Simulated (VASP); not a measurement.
# Ga2SbP (P-4m2) in VASP: single point with PBE

Aim: the single point of Ga2SbP with PBE.

All numbers are computed with VASP 6.6.1; they aren't measurements. Logs are shortened: lines on timing, memory, paths and dates and some standing lists are left out, and cuts for length are marked.

### 1 The cell of the first run

It takes space group P-4m2 (No. 115, tetragonal). The conventional cell has a = 4.093 Å, b = 4.093 Å, c = 5.803 Å, α = 90.00°, β = 90.00°, γ = 90.00°. P (site symmetry -4m2) has 4 Ga at 2.42 Å within 3.2 Å. Ga (site symmetry 2mm) has 2 P at 2.42 Å and 2 Sb at 2.60 Å within 3.2 Å. Sb (site symmetry -4m2) has 4 Ga at 2.60 Å within 3.4 Å.

### 2 Single point, PBE

INCAR

```
  PREC = Accurate
  ENCUT = 500
  EDIFF = 1E-6
  ISMEAR = -1
  SIGMA = 0.02
  LREAL = F
  LASPH = T
  NELM = 120
  ALGO = Normal
  ISIF = 2
  LWAVE = F
  LCHARG = F
  GGA = PE
  NBANDS = 31
  GGA_COMPAT = F
```

KPOINTS

```
Automatic mesh
0
Gamma
  4 4 4
```

POSCAR

```
Ga2SbP
1.0
    4.0926218747      0.0000000000      0.0000000000
    0.0000000000      4.0926218747      0.0000000000
    0.0000000000      0.0000000000      5.8034925813
P Ga Sb
1 2 1
Direct
    0.0000000000      0.0000000000      0.0000000000
    0.0000000000      0.5000000000      0.7759653733
    0.5000000000      0.0000000000      0.2240346267
    0.5000000000      0.5000000000      0.5000000000
```

Potentials or basis: VASP PAW PBE potentials, release 64 (P, Ga_d, Sb_d_GW).

On the command line:

```sh
> cat potpaw_PBE.64/P/POTCAR potpaw_PBE.64/Ga_d/POTCAR potpaw_PBE.64/Sb_d_GW/POTCAR > POTCAR
> mpirun -np 1 vasp_std > vasp.out
```

OUTCAR:

```text
PREC = Accurate
   ENCUT = 500
   EDIFF = 1E-6
   ISMEAR = -1
   LREAL = F
   LASPH = T
   NELM = 120
   ISIF = 2
   GGA = PE

 ion  position               nearest neighbor table
   1  0.000  0.000  0.000-   2 2.42   3 2.42   2 2.42   3 2.42
   2  0.000  0.500  0.776-   1 2.42   1 2.42   4 2.60   4 2.60
   3  0.500  0.000  0.224-   1 2.42   1 2.42   4 2.60   4 2.60
   4  0.500  0.500  0.500-   2 2.60   3 2.60   3 2.60   2 2.60

  LATTYP: Found a simple tetragonal cell.
 ALAT       =     4.0926218747
 C/A-ratio  =     1.4180378151

  Lattice vectors:

 A1 = (   4.0926218747,   0.0000000000,   0.0000000000)
 A2 = (   0.0000000000,   4.0926218747,   0.0000000000)
 A3 = (   0.0000000000,   0.0000000000,   5.8034925813)

Analysis of symmetry for initial positions (statically):
=====================================================================
 Subroutine PRICEL returns:
 Original cell was already a primitive cell.

 Routine SETGRP: Setting up the symmetry group for a
 simple tetragonal supercell.

 Subroutine GETGRP returns: Found  8 space group operations
 (whereof  8 operations were pure point group operations)
 out of a pool of 16 trial point group operations.

The static configuration has the point symmetry D_2d.

Analysis of symmetry for dynamics (positions and initial velocities):
=====================================================================
 Subroutine PRICEL returns:
 Original cell was already a primitive cell.

 Routine SETGRP: Setting up the symmetry group for a
 simple tetragonal supercell.

 Subroutine GETGRP returns: Found  8 space group operations
 (whereof  8 operations were pure point group operations)
 out of a pool of 16 trial point group operations.

The dynamic configuration has the point symmetry D_2d.

 Subroutine INISYM returns: Found  8 space group operations
 (whereof  8 operations are pure point group operations),
 and found     1 'primitive' translations

----------------------------------------------------------------------------------------

                                     Primitive cell

  volume of cell :      97.2059

  direct lattice vectors                    reciprocal lattice vectors
     4.092621875  0.000000000  0.000000000     0.244342143  0.000000000  0.000000000
     0.000000000  4.092621875  0.000000000     0.000000000  0.244342143  0.000000000
     0.000000000  0.000000000  5.803492581     0.000000000  0.000000000  0.172310033

  length of vectors
     4.092621875  4.092621875  5.803492581     0.244342143  0.244342143  0.172310033

  position of ions in fractional coordinates (direct lattice)
     0.000000000  0.000000000  0.000000000
     0.000000000  0.500000000  0.775965373
     0.500000000  0.000000000  0.224034627
     0.500000000  0.500000000  0.500000000

  ion indices of the primitive-cell ions
   primitive index   ion index
                 1           1
                 2           2
                 3           3
                 4           4

----------------------------------------------------------------------------------------

 KPOINTS: Automatic mesh

Automatic generation of k-mesh.
 Grid dimensions read from file:
 generate k-points for:    4    4    4

 Generating k-lattice:

  Cartesian coordinates                     Fractional coordinates (reciprocal lattice)
     0.061085536  0.000000000  0.000000000     0.250000000  0.000000000  0.000000000
     0.000000000  0.061085536  0.000000000     0.000000000  0.250000000  0.000000000
     0.000000000  0.000000000  0.043077508     0.000000000  0.000000000  0.250000000

  Length of vectors
     0.061085536  0.061085536  0.043077508

  Shift w.r.t. Gamma in fractional coordinates (k-lattice)
     0.000000000  0.000000000  0.000000000

 Subroutine IBZKPT returns following result:
 ===========================================

 Found     18 irreducible k-points:

 Following reciprocal coordinates:
            Coordinates               Weight
  0.000000  0.000000  0.000000      1.000000
  0.250000  0.000000  0.000000      4.000000
  0.500000  0.000000  0.000000      2.000000
  0.250000  0.250000  0.000000      4.000000
  0.500000  0.250000  0.000000      4.000000
  0.500000  0.500000  0.000000      1.000000
[... 10 lines left out ...]
  0.500000  0.250000  0.500000      4.000000
  0.500000  0.500000  0.500000      1.000000
   k-points           NKPTS =     18   k-points in BZ     NKDIM =     18   number of bands    NBANDS=     31
   number of dos      NEDOS =    301   number of ions     NIONS =      4
   total plane-waves  NPLWV =  37800
   dimension x,y,z NGX =    30 NGY =   30 NGZ =   42
   dimension x,y,z NGXF=    60 NGYF=   60 NGZF=   84
   ions per type =               1   2   1
   NGX,Y,Z   is equivalent  to a cutoff of  12.19, 12.19, 12.03 a.u.
   NGXF,Y,Z  is equivalent  to a cutoff of  24.37, 24.37, 24.06 a.u.
 SYSTEM =  unknown system
   PREC   = accura    normal or accurate (medium, high low for compatibility)
   ISTART =      0    job   : 0-new  1-cont  2-samecut
   ICHARG =      2    charge: 1-file 2-atom 10-const
   ISPIN  =      1    spin polarized calculation?
   LNONCOLLINEAR =      F non collinear calculations
   LSORBIT =      F    spin-orbit coupling
   LASPH  =      T    aspherical Exc in radial PAW
   ENCUT  =  500.0 eV  36.75 Ry    6.06 a.u.   7.46  7.46 10.58*2*pi/ulx,y,z
   NELM   =    120;   NELMIN=  2; NELMDL= -5     # of ELM steps
   EDIFF  = 0.1E-05   stopping-criterion for ELM
   LREAL  =      F    real-space projection
   EDIFFG = 0.1E-04   stopping-criterion for IOM
   NSW    =      0    number of steps for IOM
   IBRION =     -1    ionic relax: 0-MD 1-quasi-New 2-CG
   NFREE  =      0    steps in history (QN), initial steepest desc. (CG)
   ISIF   =      2    stress and relaxation
   ISYM   =      2    0-nonsym 1-usesym 2-fastsym
   POTIM  = 0.5000    time-step for ionic-motion
   TEBEG  =    0.0;   TEEND  =   0.0 temperature during run
   PSTRESS=    0.0 pullay stress
   NELECT =      46.0000    total number of electrons
   NUPDOWN=      -1.0000    fix difference up-down
   EMIN   =  10.00;   EMAX   =-10.00  energy-range for DOS
   EFERMI =   0.00;   METHOD = LEGACY
   ISMEAR =    -1;   SIGMA  =   0.02  broadening in eV -4-tet -1-fermi 0-gaus
   EFERMI_NEDOS =   21; number of points for ismear=-14 and -15
   IALGO  =     38    algorithm
   IMIX   =      4    mixing-type and parameters
     AMIX     =   0.40;   BMIX     =  1.00
     AMIX_MAG =   1.60;   BMIX_MAG =  1.00
  volume/ion in A,a.u.               =      24.30       163.99
  Fermi-wavevector in a.u.,A,eV,Ry     =   1.275743  2.410805 22.143759  1.627520
  Thomas-Fermi vector in A             =   2.408438
   LORBIT       =      0    0 simple, 1 ext, 2 COOP (PROOUT), +10 PAW based schemes
   GGA     = PE    functional components
   LHFCALC =     F    Hartree Fock is set to
   AEXX    =    0.0000 exact exchange contribution
   IVDW    =     0    specifies the selected vdW correction
   LEPSILON=     F    determine dielectric tensor
   LRPA    =     F    only Hartree local field effects (RPA)
 non-spin polarized calculation
  energy-cutoff  :      500.00
  volume of cell :       97.21
 maximum number of plane-waves:      2490
 NGX is ok and might be reduce to    30
   NGX = 15   NGY = 15   NGZ = 21

 number of electron      46.0000045 magnetization

 Free energy of the ion-electron system (eV)
  ---------------------------------------------------
  ext. energy  EPLUGINS =         0.00000000
  ---------------------------------------------------
  free energy    TOTEN  =       -16.07280600 eV

  energy without entropy =      -16.07256222  energy(sigma->0) =      -16.07268411

 E-fermi :   4.4962     XC(G=0):  -9.5476

 val. band max:        4.4201543433   @ k =   0.0000   0.0000   0.0000
 cond. band min:       4.5579611301   @ k =   0.0000   0.0000   0.0000
 fundamental gap:      0.1378067868
 Fermi energy:         4.4962021846

 k-point     1 :       0.0000    0.0000    0.0000
  band No.  band energies     occupation
      1     -24.1270      2.00000
      2     -24.1270      2.00000
      3     -24.1144      2.00000
      4     -24.1139      2.00000
      5     -24.0851      2.00000
      6     -10.7062      2.00000
[... 23 lines left out ...]
     30      11.0997      0.00000
     31      13.2426      0.00000

 k-point     2 :       0.2500    0.0000    0.0000
  band No.  band energies     occupation
      1     -24.1284      2.00000
      2     -24.1269      2.00000
      3     -24.1138      2.00000
      4     -24.1095      2.00000
      5     -24.0862      2.00000
      6     -10.6992      2.00000
[... 23 lines left out ...]
     30      11.2391      0.00000
     31      11.5955      0.00000

 k-point     3 :       0.5000    0.0000    0.0000
  band No.  band energies     occupation
      1     -24.1298      2.00000
      2     -24.1269      2.00000
      3     -24.1136      2.00000
      4     -24.1047      2.00000
      5     -24.0872      2.00000
      6     -10.6951      2.00000
[... 23 lines left out ...]
     30      10.2067      0.00000
     31      10.3585      0.00000

 k-point     4 :       0.2500    0.2500    0.0000
  band No.  band energies     occupation
      1     -24.1284      2.00000
      2     -24.1283      2.00000
      3     -24.1112      2.00000
      4     -24.1070      2.00000
      5     -24.0873      2.00000
      6     -10.7009      2.00000
[... 431 lines left out ...]
     30      10.1583      0.00000
     31      10.4557      0.00000

 k-point    17 :       0.5000    0.2500    0.5000
  band No.  band energies     occupation
      1     -24.1297      2.00000
      2     -24.1283      2.00000
      3     -24.1104      2.00000
      4     -24.1028      2.00000
      5     -24.0883      2.00000
      6     -10.7038      2.00000
[... 23 lines left out ...]
     30      11.3135      0.00000
     31      11.4880      0.00000

 k-point    18 :       0.5000    0.5000    0.5000
  band No.  band energies     occupation
      1     -24.1296      2.00000
      2     -24.1296      2.00000
      3     -24.1085      2.00000
      4     -24.0997      2.00000
      5     -24.0895      2.00000
      6     -10.7135      2.00000
[... 23 lines left out ...]
     30       9.7469      0.00000
     31       9.7469      0.00000

------------------------ aborting loop because EDIFF is reached ----------------------------------------

  FORCE on cell =-STRESS in cart. coord.  units (eV):
  Direction    XX          YY          ZZ          XY          YZ          ZX
  --------------------------------------------------------------------------------------
  -------------------------------------------------------------------------------------
  Total        1.5266988      1.5266988      1.0486815      0.0000000      0.0000000      0.0000000
  in kB       25.1635133     25.1635133     17.2846870      0.0000000      0.0000000      0.0000000
  external PRESSURE =      22.5372379 kB  Pullay stress =       0.0000000 kB

 VOLUME and BASIS-vectors are now :
 -----------------------------------------------------------------------------
  energy-cutoff  :      500.00
  volume of cell :       97.21
      direct lattice vectors                 reciprocal lattice vectors
     4.092621875  0.000000000  0.000000000     0.244342143  0.000000000  0.000000000
     0.000000000  4.092621875  0.000000000     0.000000000  0.244342143  0.000000000
     0.000000000  0.000000000  5.803492581     0.000000000  0.000000000  0.172310033

 POSITION                                       TOTAL-FORCE (eV/Angst)
 -----------------------------------------------------------------------------------
      0.00000      0.00000      0.00000         0.000000     -0.000000      0.000000
      0.00000      2.04631      4.50331         0.000000     -0.000000      0.059167
      2.04631      0.00000      1.30018         0.000000     -0.000000     -0.059167
      2.04631      2.04631      2.90175         0.000000      0.000000      0.000000
 -----------------------------------------------------------------------------------
    total drift:                                0.000000      0.000000      0.000000

  FREE ENERGIE OF THE ION-ELECTRON SYSTEM (eV)
  ---------------------------------------------------
  free  energy   TOTEN  =       -16.0728059980 eV

  energy  without entropy=      -16.0725622207  energy(sigma->0) =      -16.07268411
```

It took 24 s on 1 thread of Intel Xeon 6975P-C (Granite Rapids), shared host; peak memory 0.22 GiB.

What came out:

```
Free energy            : -16.0728 eV
Pressure               : 2.3 GPa
Largest force          : 0.059 eV/Å
Band gap on the k mesh : 0.14 eV
```

Forces on the atoms (eV/Å):
```
P    0.000  0.000  0.000
Ga   0.000  0.000  0.059
Ga   0.000  0.000 -0.059
Sb   0.000  0.000  0.000
```

Levels at points of the mesh, in eV from the valence-band top:
```tsv
k point	band 20	band 21	band 22	band 23	band 24	band 25	band 26	band 27
(0.00, 0.00, 0.00)	-3.00	-0.25	0.00	0.00	0.14	0.96	1.73	3.13
(0.50, 0.00, 0.00)	-3.53	-3.41	-2.14	-0.67	1.62	3.04	4.49	4.58
(0.50, 0.50, 0.00)	-3.11	-2.81	-2.81	-2.48	0.89	1.13	1.13	1.55
(0.00, 0.00, 0.50)	-2.55	-2.55	-1.17	-1.17	0.99	1.62	2.78	3.57
(0.50, 0.00, 0.50)	-2.10	-1.41	-1.29	-0.53	0.29	1.17	3.66	3.85
(0.50, 0.50, 0.50)	-3.63	-3.63	-3.52	-3.41	3.88	3.88	4.12	4.48
```

Caveat: semilocal functionals underestimate gaps, and a narrow one can read as zero; spin-orbit coupling is left out, which moves the levels of the heavy elements.
